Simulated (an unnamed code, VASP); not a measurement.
**Two plane-wave programs on Be2CdTe3**

```xyz
6
Lattice="-2.0150 6.0500 2.8500 2.0150 -6.0500 2.8500 2.0150 6.0500 -2.8500" Properties=species:S:1:pos:R:3 pbc="T T T"
Be    0.0000    8.0671    0.0000
Be    0.0000    4.0329    0.0000
Cd    0.0000    0.0000    0.0000
Te    0.0000    2.0171    4.2750
Te    2.0150    4.0329    1.4250
Te    2.0150    0.0000    1.4250
```

Alike in both runs: task relaxation of cell and atoms; functional PBE; k mesh 5 × 5 × 5; occupations gaussian, width 0.2 eV; no spin polarisation.

```csv
,VASP,unnamed code
version,VASP 6.6.1,unnamed code
potentials or method,"VASP PAW PBE potentials, release 64 (Be, Cd, Te)","scalar-relativistic, plane waves, PAW"
plane-wave cutoff (eV),600,420
valence electrons in the cell,34,72
```

The unnamed code gave:

```
gap on the k mesh at the Fermi level, each at its own relaxed structure (eV)  : 1.82
relaxed volume (Å³/atom)                                                      : 26.53
relaxed length of the cell vector where the two differ most in proportion (Å) : 7.303
```

Question: Estimate VASP's values.

Answer: gap on the k mesh at the Fermi level, each at its own relaxed structure (eV): 1.82; relaxed volume (Å³/atom): 26.57; relaxed length of the cell vector where the two differ most in proportion (Å): 7.305.

VASP's potentials hold 34 valence electrons a cell and the unnamed code's 72, so a difference there can come from the potentials and not from the codes.

Spin-orbit coupling is off throughout.

Run times:

- unnamed code: 127 s of wall time on 1 thread of an Arm Neoverse V2, started by `dft run input.yaml --threads 1 --pin off --max-ram 2560MiB --backend cpu --events-out ev --progress --plain --runs-dir out`.

Each time is that of a single run on a shared host, so it is rough. The unnamed code's time covers its whole relaxation, of 6 steps. The unnamed code was a development build.
